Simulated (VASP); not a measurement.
# Si12AgN16 (a cell with a defect) in VASP: single point with PBE

Aim: the single point of Si12AgN16 (a cell with a defect) with PBE.

Everything below comes from runs of VASP 6.6.1. Logs are shortened: lines on timing, memory, paths and dates and some standing lists are left out, and cuts for length are marked.

### Step 1. The cell of the first run

The cell holds a defect, 29 atoms: a = 7.663 Å, b = 7.663 Å, c = 5.852 Å, α = 90.00°, β = 90.00°, γ = 120.00°.

### Step 2. Single point, PBE

File INCAR:

```
PREC     = Accurate       # precision mode
ENCUT    = 520            # plane-wave cutoff, eV
EDIFF    = 1E-6           # SCF threshold, eV
ISMEAR   = -1             # smearing method
SIGMA    = 0.01           # smearing width, eV
LREAL    = F              # projectors in reciprocal space
LASPH    = T              # aspherical terms in the spheres
NELM     = 120            # most SCF steps
ALGO     = Normal         # electronic algorithm
ISIF     = 2              # what is computed and relaxed
LWAVE    = F              # write WAVECAR
LCHARG   = F              # write CHGCAR
GGA      = PE             # functional
NBANDS   = 90             # bands
NELECT   = 138.0        
GGA_COMPAT= F
```

File KPOINTS:

```
Automatic mesh
0
Gamma
  1 1 1
  0.25 0.25 0.25
```

File POSCAR:

```
Si12AgN16
1.0
    7.6633883300      0.0000000000      0.0000000000
   -3.8316941700      6.6366889800      0.0000000000
    0.0000000000      0.0000000000      5.8522780000
Si N Ag
12 16 1
Direct
    0.2340279935      0.8267286619      0.3724483013
    0.4097632663      0.2367519413      0.1249005943
    0.8265773274      0.5902994719      0.1245713208
    0.1742170126      0.4084878782      0.3714903837
    0.5930284544      0.7676693929      0.3715031993
    0.7633081843      0.1739136795      0.1235259159
    0.2371602136      0.8274190664      0.8691967470
    0.4071123173      0.2336921324      0.6212914014
    0.8258504211      0.5927859527      0.6212551762
    0.1734842819      0.4108455298      0.8682974390
    0.5905272329      0.7647983829      0.8679162200
    0.7661356944      0.1745649078      0.6203474955
    0.3339930834      0.6676252290      0.3670015334
    0.6661598210      0.3335248957      0.1259396768
    0.9712345764      0.6695995569      0.3727570700
    0.3021534601      0.9727877891      0.1213645353
    0.6703499527      0.6987995089      0.1200821287
    0.3296685359      0.3019014460      0.3725330546
    0.0285678768      0.3322866277      0.1197887387
    0.6988642301      0.0290396311      0.3712458636
    0.3340320508      0.6676955954      0.8668405705
    0.6661181390      0.3337139960      0.6257575255
    0.9716103332      0.6691088001      0.8729947552
    0.3013409048      0.9722843755      0.6215027721
    0.6705391383      0.6995033237      0.6202736780
    0.3296701143      0.3024236944      0.8727264836
    0.0289003739      0.3316409744      0.6200605986
    0.6978737196      0.0286010088      0.8714433935
    0.0001013626      0.0004924142     -0.0038918179
```

Potentials or basis: VASP PAW PBE potentials, release 64 (Si, N, Ag).

Command:

```sh
$ cat potpaw_PBE.64/Si/POTCAR potpaw_PBE.64/N/POTCAR potpaw_PBE.64/Ag/POTCAR > POTCAR
$ mpirun -np 1 vasp_std > vasp.out
```

OUTCAR:

```text
PREC = Accurate
   ENCUT = 520
   EDIFF = 1E-6
   ISMEAR = -1
   LREAL = F
   LASPH = T
   NELM = 120
   ISIF = 2
   GGA = PE
   NELECT = 138.0

 ion  position               nearest neighbor table
   1  0.234  0.827  0.372-  13 1.73  24 1.75  15 1.76  16 1.76   7 2.91   7 2.95   4 3.00   5 3.00
                             8 3.08   3 3.08   9 3.08   2 3.09
   2  0.410  0.237  0.125-  14 1.72  18 1.74  16 1.76  26 1.77  29 2.83   8 2.91   8 2.95   6 2.98
                             3 2.98   4 3.07   1 3.09   7 3.11  10 3.12
   3  0.827  0.590  0.125-  14 1.72  15 1.74  23 1.76  17 1.77  29 2.83   9 2.91   9 2.95   6 2.98
                             2 2.98   1 3.08   5 3.09   7 3.12  11 3.12
   4  0.174  0.408  0.371-  13 1.74  27 1.75  18 1.75  19 1.76  10 2.91  10 2.94   1 3.00   5 3.01
                             2 3.07   8 3.08  12 3.08   6 3.10
   5  0.593  0.768  0.372-  13 1.73  20 1.75  25 1.75  17 1.76  11 2.91  11 2.95   1 3.00   4 3.01
                             6 3.07  12 3.08   9 3.08   3 3.09
   6  0.763  0.174  0.124-  14 1.72  20 1.74  28 1.76  19 1.77  29 2.83  12 2.91  12 2.94   3 2.98
                             2 2.98   5 3.07   4 3.10  11 3.11  10 3.11
   7  0.237  0.827  0.869-  21 1.72  24 1.74  16 1.76  23 1.77  29 2.83   1 2.91   1 2.95  11 2.98
                            10 2.98   8 3.07   9 3.10   2 3.11   3 3.12
   8  0.407  0.234  0.621-  22 1.73  24 1.75  18 1.75  26 1.76   2 2.91   2 2.95  12 3.00   9 3.01
                             7 3.07   1 3.08   4 3.08  10 3.09
   9  0.826  0.593  0.621-  22 1.74  15 1.75  25 1.75  23 1.76   3 2.91   3 2.95  12 3.00   8 3.01
[... 11 lines left out ...]
  17  0.670  0.699  0.120-   5 1.76  11 1.77   3 1.77  29 2.53
  18  0.330  0.302  0.373-   2 1.74   8 1.75   4 1.75
  19  0.029  0.332  0.120-  10 1.76   4 1.76   6 1.77  29 2.55
  20  0.699  0.029  0.371-   6 1.74   5 1.75  12 1.75
  21  0.334  0.668  0.867-  11 1.72   7 1.72  10 1.72
  22  0.666  0.334  0.626-   8 1.73   9 1.74  12 1.74
  23  0.972  0.669  0.873-   3 1.76   9 1.76   7 1.77  29 2.54
  24  0.301  0.972  0.622-   7 1.74   8 1.75   1 1.75
  25  0.671  0.700  0.620-  11 1.74   5 1.75   9 1.75
  26  0.330  0.302  0.873-   8 1.76   2 1.77  10 1.77  29 2.53
  27  0.029  0.332  0.620-  10 1.74   4 1.75  12 1.75
  28  0.698  0.029  0.871-  12 1.76  11 1.76   6 1.76  29 2.54
  29  0.000  0.000  0.996-  26 2.53  17 2.53  16 2.54  28 2.54  23 2.54  19 2.55  11 2.83   2 2.83
                             7 2.83   6 2.83   3 2.83  10 2.83

  LATTYP: Found a hexagonal cell.
 ALAT       =     7.6633883300
 C/A-ratio  =     0.7636671597

  Lattice vectors:

 A1 = (   7.6633883300,   0.0000000000,   0.0000000000)
 A2 = (  -3.8316941700,   6.6366889800,   0.0000000000)
 A3 = (   0.0000000000,   0.0000000000,   5.8522780000)

Analysis of symmetry for initial positions (statically):
=====================================================================
 Subroutine PRICEL returns:
 Original cell was already a primitive cell.

 Routine SETGRP: Setting up the symmetry group for a
 hexagonal supercell.

 Subroutine GETGRP returns: Found  1 space group operations
 (whereof  1 operations were pure point group operations)
 out of a pool of 24 trial point group operations.

The static configuration has the point symmetry C_1 .

Analysis of symmetry for dynamics (positions and initial velocities):
=====================================================================
 Subroutine PRICEL returns:
 Original cell was already a primitive cell.

 Routine SETGRP: Setting up the symmetry group for a
 hexagonal supercell.

 Subroutine GETGRP returns: Found  1 space group operations
 (whereof  1 operations were pure point group operations)
 out of a pool of 24 trial point group operations.

The dynamic configuration has the point symmetry C_1 .

 Subroutine INISYM returns: Found  1 space group operations
 (whereof  1 operations are pure point group operations),
 and found     1 'primitive' translations

----------------------------------------------------------------------------------------

                                     Primitive cell

  volume of cell :     297.6441

  direct lattice vectors                    reciprocal lattice vectors
[... 43 lines left out ...]
                 4           4
                 5           5
                 6           6
[... 21 lines left out ...]
                28          28
                29          29

----------------------------------------------------------------------------------------

 KPOINTS: Automatic mesh

Automatic generation of k-mesh.
 Grid dimensions read from file:
 generate k-points for:    1    1    1

 Generating k-lattice:

  Cartesian coordinates                     Fractional coordinates (reciprocal lattice)
     0.130490582  0.075338772  0.000000000     1.000000000  0.000000000  0.000000000
     0.000000000  0.150677545  0.000000000     0.000000000  1.000000000  0.000000000
     0.000000000  0.000000000  0.170873632     0.000000000  0.000000000  1.000000000

  Length of vectors
     0.150677545  0.150677545  0.170873632

  Shift w.r.t. Gamma in fractional coordinates (k-lattice)
     0.250000000  0.250000000  0.250000000

 Subroutine IBZKPT returns following result:
 ===========================================

 Found      6 irreducible k-points:

 Following reciprocal coordinates:
            Coordinates               Weight
  0.250000  0.250000  0.250000      2.000000
 -0.250000  0.500000  0.250000      2.000000
  0.500000  0.250000  0.250000      2.000000
 -0.250000 -0.250000  0.250000      2.000000
  0.250000  0.500000  0.250000      2.000000
  0.500000 -0.250000  0.250000      2.000000
   k-points           NKPTS =      6   k-points in BZ     NKDIM =      6   number of bands    NBANDS=     90
   number of dos      NEDOS =    301   number of ions     NIONS =     29
   total plane-waves  NPLWV = 172800
   dimension x,y,z NGX =    60 NGY =   60 NGZ =   48
   dimension x,y,z NGXF=   120 NGYF=  120 NGZF=   96
   ions per type =              12  16   1
   NGX,Y,Z   is equivalent  to a cutoff of  13.02, 13.02, 13.64 a.u.
   NGXF,Y,Z  is equivalent  to a cutoff of  26.03, 26.03, 27.27 a.u.
 SYSTEM =  unknown system
   PREC   = accura    normal or accurate (medium, high low for compatibility)
   ISTART =      0    job   : 0-new  1-cont  2-samecut
   ICHARG =      2    charge: 1-file 2-atom 10-const
   ISPIN  =      1    spin polarized calculation?
   LNONCOLLINEAR =      F non collinear calculations
   LSORBIT =      F    spin-orbit coupling
   LASPH  =      T    aspherical Exc in radial PAW
   ENCUT  =  520.0 eV  38.22 Ry    6.18 a.u.  14.25 14.25 10.88*2*pi/ulx,y,z
   NELM   =    120;   NELMIN=  2; NELMDL= -5     # of ELM steps
   EDIFF  = 0.1E-05   stopping-criterion for ELM
   LREAL  =      F    real-space projection
   EDIFFG = 0.1E-04   stopping-criterion for IOM
   NSW    =      0    number of steps for IOM
   IBRION =     -1    ionic relax: 0-MD 1-quasi-New 2-CG
   NFREE  =      0    steps in history (QN), initial steepest desc. (CG)
   ISIF   =      2    stress and relaxation
   ISYM   =      2    0-nonsym 1-usesym 2-fastsym
   POTIM  = 0.5000    time-step for ionic-motion
   TEBEG  =    0.0;   TEEND  =   0.0 temperature during run
   PSTRESS=    0.0 pullay stress
   NELECT =     138.0000    total number of electrons
   NUPDOWN=      -1.0000    fix difference up-down
   EMIN   =  10.00;   EMAX   =-10.00  energy-range for DOS
   EFERMI =   0.00;   METHOD = LEGACY
   ISMEAR =    -1;   SIGMA  =   0.01  broadening in eV -4-tet -1-fermi 0-gaus
   EFERMI_NEDOS =   21; number of points for ismear=-14 and -15
   IALGO  =     38    algorithm
   IMIX   =      4    mixing-type and parameters
     AMIX     =   0.40;   BMIX     =  1.00
     AMIX_MAG =   1.60;   BMIX_MAG =  1.00
  volume/ion in A,a.u.               =      10.26        69.26
  Fermi-wavevector in a.u.,A,eV,Ry     =   1.267074  2.394423 21.843847  1.605477
  Thomas-Fermi vector in A             =   2.400242
   LORBIT       =      0    0 simple, 1 ext, 2 COOP (PROOUT), +10 PAW based schemes
   GGA     = PE    functional components
   LHFCALC =     F    Hartree Fock is set to
   AEXX    =    0.0000 exact exchange contribution
   IVDW    =     0    specifies the selected vdW correction
   LEPSILON=     F    determine dielectric tensor
   LRPA    =     F    only Hartree local field effects (RPA)
 non-spin polarized calculation
  energy-cutoff  :      520.00
  volume of cell :      297.64
 maximum number of plane-waves:      8005
 NGX is ok and might be reduce to    60
   NGX = 29   NGY = 29   NGZ = 21

 number of electron     138.0000011 magnetization

 Free energy of the ion-electron system (eV)
  ---------------------------------------------------
  ext. energy  EPLUGINS =         0.00000000
  ---------------------------------------------------
  free energy    TOTEN  =      -238.29833498 eV

  energy without entropy =     -238.29833498  energy(sigma->0) =     -238.29833498

 E-fermi :   7.3657     XC(G=0): -11.1184

 val. band max:        7.1334773706   @ k =   0.2500   0.2500   0.2500
 cond. band min:      11.2404292395   @ k =   0.2500   0.5000   0.2500
 fundamental gap:      4.1069518689
 Fermi energy:         7.3656626216

 k-point     1 :       0.2500    0.2500    0.2500
  band No.  band energies     occupation
      1     -10.2982      2.00000
      2      -9.8427      2.00000
      3      -9.7560      2.00000
      4      -9.0497      2.00000
      5      -8.7563      2.00000
      6      -8.6840      2.00000
[... 493 lines left out ...]
     80      13.3428      0.00000
     81      13.4399      0.00000
 [bands above 81 left out]

------------------------ aborting loop because EDIFF is reached ----------------------------------------

  FORCE on cell =-STRESS in cart. coord.  units (eV):
  Direction    XX          YY          ZZ          XY          YZ          ZX
  --------------------------------------------------------------------------------------
  -------------------------------------------------------------------------------------
  Total       -3.3853848     -2.6807256    -10.3221320     -0.3397468     -0.1858660     -0.2607422
  in kB      -18.2230628    -14.4299791    -55.5626234     -1.8288107     -1.0004911     -1.4035393
  external PRESSURE =     -29.4052218 kB  Pullay stress =       0.0000000 kB

 VOLUME and BASIS-vectors are now :
 -----------------------------------------------------------------------------
  energy-cutoff  :      520.00
  volume of cell :      297.64
      direct lattice vectors                 reciprocal lattice vectors
     7.663388330  0.000000000  0.000000000     0.130490582  0.075338772  0.000000000
    -3.831694170  6.636688980  0.000000000     0.000000000  0.150677545  0.000000000
     0.000000000  0.000000000  5.852278000     0.000000000  0.000000000  0.170873632

 POSITION                                       TOTAL-FORCE (eV/Angst)
 -----------------------------------------------------------------------------------
     -1.37432      5.48674      2.17967        -0.118629     -0.100987      0.037300
      2.23301      1.57125      0.73095        -0.071111      0.102694     -0.041194
      4.07254      3.91763      0.72903        -0.005540     -0.018820      0.017738
     -0.23011      2.71101      2.17406         0.013712      0.008134      0.008365
      1.60313      5.09478      2.17414         0.054002     -0.097802     -0.004066
      5.18314      1.15421      0.72291         0.053946      0.100177     -0.006202
[... 21 lines left out ...]
      5.23849      0.18982      5.09993        -0.027156      0.098753      0.016966
     -0.00111      0.00327      5.82950        -0.001419      0.001440     -0.001078
 -----------------------------------------------------------------------------------
    total drift:                                0.000271     -0.000300     -0.001145

  FREE ENERGIE OF THE ION-ELECTRON SYSTEM (eV)
  ---------------------------------------------------
  free  energy   TOTEN  =      -238.2983349849 eV

  energy  without entropy=     -238.2983349849  energy(sigma->0) =     -238.29833498
```

It took 4.5 min on 1 thread of Intel Xeon (Emerald Rapids), shared host; peak memory 0.5 GiB.

Results:

```
Free energy   : -238.2983 eV
Largest force : 0.169 eV/Å
```

Forces in eV/Å, atoms in the order of the input:
```
Si  -0.119 -0.101  0.037
Si  -0.071  0.103 -0.041
Si  -0.006 -0.019  0.018
Si   0.014  0.008  0.008
Si   0.054 -0.098 -0.004
Si   0.054  0.100 -0.006
Si  -0.107 -0.100  0.025
Si  -0.050  0.086  0.003
Si   0.003  0.010  0.008
Si   0.014  0.052 -0.036
Si   0.075 -0.144  0.040
Si   0.100  0.114 -0.050
N   -0.026  0.011  0.090
N    0.048  0.013 -0.100
N    0.086  0.105 -0.060
N    0.039 -0.099 -0.021
N   -0.041  0.010  0.018
N    0.014 -0.016 -0.036
N   -0.095 -0.112  0.081
N   -0.014  0.102  0.034
N   -0.039 -0.016  0.100
N    0.036 -0.024 -0.088
N    0.103  0.108 -0.078
N    0.017 -0.096 -0.032
N   -0.023  0.020  0.035
N    0.051 -0.009 -0.018
N   -0.088 -0.107  0.058
N   -0.027  0.099  0.017
Ag  -0.001  0.001 -0.001
```

Levels at points of the mesh, in eV from the Fermi level:
```
           k point  band 66  band 67  band 68  band 69  band 70  band 71  band 72  band 73
(0.25, 0.25, 0.25)    -0.91    -0.76    -0.51    -0.23     3.88     4.74     5.06     5.25
```

Caveat: the cell carries a net charge on a neutralising background, which shifts energy and pressure; the cell is charged against a uniform background, so pressure and absolute levels hang on convention.
